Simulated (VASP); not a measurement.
# WS2 (v_r2.a) in VASP: single point with PBEsol+D4

Aim: the single point of WS2 (v_r2.a) with PBEsol+D4.

All numbers are computed with VASP 6.6.1; they aren't measurements. Logs are shortened: lines on timing, memory, paths and dates and some standing lists are left out, and cuts for length are marked.

**1. The cell of the first run**

The cell holds a slab with vacuum, 3 atoms: a = 3.160 Å, b = 3.160 Å, c = 24.540 Å, α = 90.00°, β = 90.00°, γ = 120.00°.

**2. Single point, PBEsol+D4**

The input, INCAR:

```
PREC = Accurate
ENCUT = 400
EDIFF = 1E-6
ISMEAR = 0
SIGMA = 0.04
LREAL = False
LASPH = True
NELM = 120
ALGO = Normal
ISIF = 2
LWAVE = False
LCHARG = False
LDIPOL = True
IDIPOL = 3
DIPOL = 0.5 0.5 0.363
GGA = PS
IVDW = 13
NBANDS = 20
GGA_COMPAT = False
NELMDL = -8
```

The input, KPOINTS:

```
regular mesh
0
Gamma
  12 12 1
```

The input, POSCAR:

```
WS2
1.0
    3.1601062658      0.0000000000      0.0000000000
   -1.5800531329      2.7367323049      0.0000000000
    0.0000000000      0.0000000000     24.5400000000
S W
2 1
Direct
    0.6666666667      0.3333333333      0.2996098624
    0.6666666667      0.3333333333      0.4266687584
    0.3333333333      0.6666666667      0.3631683316
```

Potentials or basis: VASP PAW PBE potentials, release 64 (S, W_sv).

Started as:

```console
$ cat potpaw_PBE.64/S/POTCAR potpaw_PBE.64/W_sv/POTCAR > POTCAR
$ mpirun -np 1 vasp_std > vasp.out
```

OUTCAR:

```text
PREC = Accurate
   ENCUT = 400
   EDIFF = 1E-6
   ISMEAR = 0
   LREAL = False
   LASPH = True
   NELM = 120
   ISIF = 2
   GGA = PS
   IVDW = 13
   NELMDL = -8

 ion  position               nearest neighbor table
   1  0.667  0.333  0.300-   3 2.40   3 2.40   3 2.40
   2  0.667  0.333  0.427-   3 2.40   3 2.40   3 2.40
   3  0.333  0.667  0.363-   2 2.40   2 2.40   2 2.40   1 2.40   1 2.40   1 2.40

  LATTYP: Found a hexagonal cell.
 ALAT       =     3.1601062658
 C/A-ratio  =     7.7655616413

  Lattice vectors:

 A1 = (   3.1601062658,   0.0000000000,   0.0000000000)
 A2 = (  -1.5800531329,   2.7367323049,   0.0000000000)
 A3 = (   0.0000000000,   0.0000000000,  24.5400000000)

Analysis of symmetry for initial positions (statically):
=====================================================================
 Subroutine PRICEL returns:
 Original cell was already a primitive cell.

 Routine SETGRP: Setting up the symmetry group for a
 hexagonal supercell.

 Subroutine GETGRP returns: Found  6 space group operations
 (whereof  6 operations were pure point group operations)
 out of a pool of 24 trial point group operations.

The static configuration has the point symmetry C_3v.

Analysis of symmetry for dynamics (positions and initial velocities):
=====================================================================
 Subroutine PRICEL returns:
 Original cell was already a primitive cell.

 Routine SETGRP: Setting up the symmetry group for a
 hexagonal supercell.

 Subroutine GETGRP returns: Found  6 space group operations
 (whereof  6 operations were pure point group operations)
 out of a pool of 24 trial point group operations.

The dynamic configuration has the point symmetry C_3v.

 Subroutine INISYM returns: Found  6 space group operations
 (whereof  6 operations are pure point group operations),
 and found     1 'primitive' translations

----------------------------------------------------------------------------------------

                                     Primitive cell

  volume of cell :     212.2309

  direct lattice vectors                    reciprocal lattice vectors
     3.160106266  0.000000000  0.000000000     0.316445055  0.182699637  0.000000000
    -1.580053133  2.736732305  0.000000000     0.000000000  0.365399275  0.000000000
     0.000000000  0.000000000 24.540000000     0.000000000  0.000000000  0.040749796

  length of vectors
     3.160106266  3.160106266 24.540000000     0.365399275  0.365399275  0.040749796

  position of ions in fractional coordinates (direct lattice)
     0.666666667  0.333333333  0.299609862
     0.666666667  0.333333333  0.426668758
     0.333333333  0.666666667  0.363168332

  ion indices of the primitive-cell ions
   primitive index   ion index
                 1           1
                 2           2
                 3           3

----------------------------------------------------------------------------------------

 KPOINTS: regular mesh

Automatic generation of k-mesh.
 Grid dimensions read from file:
 generate k-points for:   12   12    1

 Generating k-lattice:

  Cartesian coordinates                     Fractional coordinates (reciprocal lattice)
     0.026370421  0.015224970  0.000000000     0.083333333 -0.000000000  0.000000000
     0.000000000  0.030449940  0.000000000     0.000000000  0.083333333  0.000000000
     0.000000000  0.000000000  0.040749796     0.000000000  0.000000000  1.000000000

  Length of vectors
     0.030449940  0.030449940  0.040749796

  Shift w.r.t. Gamma in fractional coordinates (k-lattice)
     0.000000000  0.000000000  0.000000000

 Subroutine IBZKPT returns following result:
 ===========================================

 Found     19 irreducible k-points:

 Following reciprocal coordinates:
            Coordinates               Weight
  0.000000  0.000000  0.000000      1.000000
  0.083333  0.000000  0.000000      6.000000
  0.166667  0.000000  0.000000      6.000000
  0.250000  0.000000  0.000000      6.000000
  0.333333  0.000000  0.000000      6.000000
  0.416667  0.000000  0.000000      6.000000
[... 11 lines left out ...]
  0.333333  0.250000  0.000000     12.000000
  0.333333  0.333333  0.000000      2.000000
   k-points           NKPTS =     19   k-points in BZ     NKDIM =     19   number of bands    NBANDS=     20
   number of dos      NEDOS =    301   number of ions     NIONS =      3
   total plane-waves  NPLWV =  92160
   dimension x,y,z NGX =    24 NGY =   24 NGZ =  160
   dimension x,y,z NGXF=    48 NGYF=   48 NGZF=  320
   ions per type =               2   1
   NGX,Y,Z   is equivalent  to a cutoff of  12.63, 12.63, 10.84 a.u.
   NGXF,Y,Z  is equivalent  to a cutoff of  25.25, 25.25, 21.68 a.u.
 SYSTEM =  unknown system
   PREC   = accura    normal or accurate (medium, high low for compatibility)
   ISTART =      0    job   : 0-new  1-cont  2-samecut
   ICHARG =      2    charge: 1-file 2-atom 10-const
   ISPIN  =      1    spin polarized calculation?
   LNONCOLLINEAR =      F non collinear calculations
   LSORBIT =      F    spin-orbit coupling
   LASPH  =      T    aspherical Exc in radial PAW
   ENCUT  =  400.0 eV  29.40 Ry    5.42 a.u.   5.15  5.15 40.02*2*pi/ulx,y,z
   NELM   =    120;   NELMIN=  2; NELMDL= -8     # of ELM steps
   EDIFF  = 0.1E-05   stopping-criterion for ELM
   LREAL  =      F    real-space projection
   EDIFFG = 0.1E-04   stopping-criterion for IOM
   NSW    =      0    number of steps for IOM
   IBRION =     -1    ionic relax: 0-MD 1-quasi-New 2-CG
   NFREE  =      0    steps in history (QN), initial steepest desc. (CG)
   ISIF   =      2    stress and relaxation
   ISYM   =      2    0-nonsym 1-usesym 2-fastsym
   POTIM  = 0.5000    time-step for ionic-motion
   TEBEG  =    0.0;   TEEND  =   0.0 temperature during run
   PSTRESS=    0.0 pullay stress
   NELECT =      26.0000    total number of electrons
   NUPDOWN=      -1.0000    fix difference up-down
   EMIN   =  10.00;   EMAX   =-10.00  energy-range for DOS
   EFERMI =   0.00;   METHOD = LEGACY
   ISMEAR =     0;   SIGMA  =   0.04  broadening in eV -4-tet -1-fermi 0-gaus
   EFERMI_NEDOS =   21; number of points for ismear=-14 and -15
   IALGO  =     38    algorithm
   IMIX   =      4    mixing-type and parameters
     AMIX     =   0.40;   BMIX     =  1.00
     AMIX_MAG =   1.60;   BMIX_MAG =  1.00
  volume/ion in A,a.u.               =      70.74       477.40
  Fermi-wavevector in a.u.,A,eV,Ry     =   0.813073  1.536486  8.994653  0.661088
  Thomas-Fermi vector in A             =   1.922732
   LORBIT       =      0    0 simple, 1 ext, 2 COOP (PROOUT), +10 PAW based schemes
   GGA     = PS    functional components
   LHFCALC =     F    Hartree Fock is set to
   AEXX    =    0.0000 exact exchange contribution
   IVDW    =    13    specifies the selected vdW correction
   LEPSILON=     F    determine dielectric tensor
   LRPA    =     F    only Hartree local field effects (RPA)
 non-spin polarized calculation
 Gauss-broadening in eV      SIGMA  =   0.04
  energy-cutoff  :      400.00
  volume of cell :      212.23
 maximum number of plane-waves:      3877
 NGX is ok and might be reduce to    24
   NGX = 11   NGY = 11   NGZ = 81

 dipolmoment           0.000000      0.000000     -0.000017 electrons x Angstroem

 number of electron      25.9999997 magnetization

 dipolmoment           0.000000      0.000000      0.000042 electrons x Angstroem

 Free energy of the ion-electron system (eV)
  ---------------------------------------------------
  ext. energy  EPLUGINS =         0.00000000
  ---------------------------------------------------
  free energy    TOTEN  =       -25.24568083 eV

  energy without entropy =      -25.24568083  energy(sigma->0) =      -25.24568083

 E-fermi :  -2.4248     XC(G=0):  -3.1841

 val. band max:       -2.6048595701   @ k =   0.3333   0.3333   0.0000
 cond. band min:      -0.7370818989   @ k =   0.3333   0.3333   0.0000
 fundamental gap:      1.8677776712
 Fermi energy:        -2.4248153302

 k-point     1 :       0.0000    0.0000    0.0000
  band No.  band energies     occupation
      1     -76.5187      2.00000
      2     -40.7861      2.00000
      3     -40.6092      2.00000
      4     -40.6092      2.00000
      5     -17.4584      2.00000
      6     -15.7477      2.00000
[... 12 lines left out ...]
     19       2.8476      0.00000
     20       3.0286      0.00000

 k-point     2 :       0.0833    0.0000    0.0000
  band No.  band energies     occupation
      1     -76.5175      2.00000
      2     -40.7816      2.00000
      3     -40.6342      2.00000
      4     -40.6150      2.00000
      5     -17.3391      2.00000
      6     -15.7048      2.00000
[... 12 lines left out ...]
     19       2.9872      0.00000
     20       3.3257      0.00000

 k-point     3 :       0.1667    0.0000    0.0000
  band No.  band energies     occupation
      1     -76.5140      2.00000
      2     -40.7692      2.00000
      3     -40.7020      2.00000
      4     -40.6307      2.00000
      5     -16.9992      2.00000
      6     -15.5829      2.00000
[... 12 lines left out ...]
     19       3.3929      0.00000
     20       3.8467      0.00000

 k-point     4 :       0.2500    0.0000    0.0000
  band No.  band energies     occupation
      1     -76.5093      2.00000
      2     -40.7933      2.00000
      3     -40.7523      2.00000
      4     -40.6522      2.00000
      5     -16.4936      2.00000
      6     -15.4036      2.00000
[... 12 lines left out ...]
     19       4.0209      0.00000
     20       4.4955      0.00000

 k-point     5 :       0.3333    0.0000    0.0000
  band No.  band energies     occupation
      1     -76.5047      2.00000
      2     -40.8832      2.00000
      3     -40.7353      2.00000
      4     -40.6736      2.00000
      5     -15.9199      2.00000
      6     -15.2062      2.00000
[... 12 lines left out ...]
     19       4.6804      0.00000
     20       4.8216      0.00000

 k-point     6 :       0.4167    0.0000    0.0000
  band No.  band energies     occupation
      1     -76.5012      2.00000
      2     -40.9482      2.00000
      3     -40.7228      2.00000
      4     -40.6891      2.00000
      5     -15.4334      2.00000
      6     -15.0470      2.00000
[... 12 lines left out ...]
     19       4.9468      0.00000
     20       5.1290      0.00000

 k-point     7 :       0.5000    0.0000    0.0000
  band No.  band energies     occupation
      1     -76.5000      2.00000
      2     -40.9717      2.00000
      3     -40.7183      2.00000
      4     -40.6948      2.00000
      5     -15.2347      2.00000
      6     -14.9850      2.00000
[... 12 lines left out ...]
     19       5.0536      0.00000
     20       5.3748      0.00000
[... 162 lines left out ...]
 k-point    15 :       0.3333    0.1667    0.0000
  band No.  band energies     occupation
      1     -76.5000      2.00000
      2     -40.9266      2.00000
      3     -40.7418      2.00000
      4     -40.7183      2.00000
      5     -15.2592      2.00000
      6     -14.9637      2.00000
[... 12 lines left out ...]
     19       5.7201      0.00000
     20       5.9286      0.00000

 k-point    16 :       0.4167    0.1667    0.0000
  band No.  band energies     occupation
      1     -76.4989      2.00000
      2     -40.9423      2.00000
      3     -40.7517      2.00000
      4     -40.7143      2.00000
      5     -15.0841      2.00000
      6     -14.9034      2.00000
[... 12 lines left out ...]
     19       6.1031      0.00000
     20       6.7002      0.00000

 k-point    17 :       0.2500    0.2500    0.0000
  band No.  band energies     occupation
      1     -76.5000      2.00000
      2     -40.9052      2.00000
      3     -40.7639      2.00000
      4     -40.7183      2.00000
      5     -15.2672      2.00000
      6     -14.9565      2.00000
[... 12 lines left out ...]
     19       5.5014      0.00000
     20       5.9498      0.00000

 k-point    18 :       0.3333    0.2500    0.0000
  band No.  band energies     occupation
      1     -76.4982      2.00000
      2     -40.9095      2.00000
      3     -40.8003      2.00000
      4     -40.7121      2.00000
      5     -14.9970      2.00000
      6     -14.8532      2.00000
[... 12 lines left out ...]
     19       5.2125      0.00000
     20       6.5802      0.00000

 k-point    19 :       0.3333    0.3333    0.0000
  band No.  band energies     occupation
      1     -76.4976      2.00000
      2     -40.8809      2.00000
      3     -40.8441      2.00000
      4     -40.7098      2.00000
      5     -14.8987      2.00000
      6     -14.8090      2.00000
[... 12 lines left out ...]
     19       4.5490      0.00000
     20       6.7719      0.00000

------------------------ aborting loop because EDIFF is reached ----------------------------------------

 vacuum level on the upper side and lower side of the slab       (xc-potential included)        -0.006        -0.007

  DFT-D4 for vdW energy calculation

  Edisp (eV):   -0.51632

  FORCE on cell =-STRESS in cart. coord.  units (eV):
  Direction    XX          YY          ZZ          XY          YZ          ZX
  --------------------------------------------------------------------------------------
  -------------------------------------------------------------------------------------
  Total      -0.87389    -0.87389     0.07761     0.00000     0.00000     0.00000
  in kB      -6.59722    -6.59722     0.58588     0.00000     0.00000     0.00000
  external pressure =       -4.20 kB  Pullay stress =        0.00 kB

 VOLUME and BASIS-vectors are now :
 -----------------------------------------------------------------------------
  energy-cutoff  :      400.00
  volume of cell :      212.23
      direct lattice vectors                 reciprocal lattice vectors
     3.160106266  0.000000000  0.000000000     0.316445055  0.182699637  0.000000000
    -1.580053133  2.736732305  0.000000000     0.000000000  0.365399275  0.000000000
     0.000000000  0.000000000 24.540000000     0.000000000  0.000000000  0.040749796

 POSITION                                       TOTAL-FORCE (eV/Angst)
 -----------------------------------------------------------------------------------
      1.58005      0.91224      7.35243        -0.000000      0.000000     -0.018846
      1.58005      0.91224     10.47045         0.000000     -0.000000      0.042796
     -0.00000      1.82449      8.91215         0.000000      0.000000     -0.023951
 -----------------------------------------------------------------------------------
    total drift:                               -0.000000      0.000000     -0.000117

  FREE ENERGIE OF THE ION-ELECTRON SYSTEM (eV)
  ---------------------------------------------------
  free  energy   TOTEN  =       -25.7620028515 eV

  energy  without entropy=      -25.7620028515  energy(sigma->0) =      -25.76200285

 vacuum level on the upper side and lower side of the slab         3.119         3.119
```

Wall time 2.4 min (1 thread of Intel Xeon 8259CL, shared host); peak memory 0.3 GiB.

What came out:

```
Free energy                : -25.7620 eV
Largest force              : 0.043 eV/Å
Band gap on the k mesh     : 1.87 eV, direct
Dispersion energy per atom : -0.172 eV
```

Forces on the atoms (eV/Å):
```
S    0.000  0.000 -0.019
S    0.000  0.000  0.043
W    0.000  0.000 -0.024
```

Caveat: the PAW data sets were made with another functional, which shifts forces and pressure a little; spin-orbit coupling is left out, which moves the levels of the heavy elements.
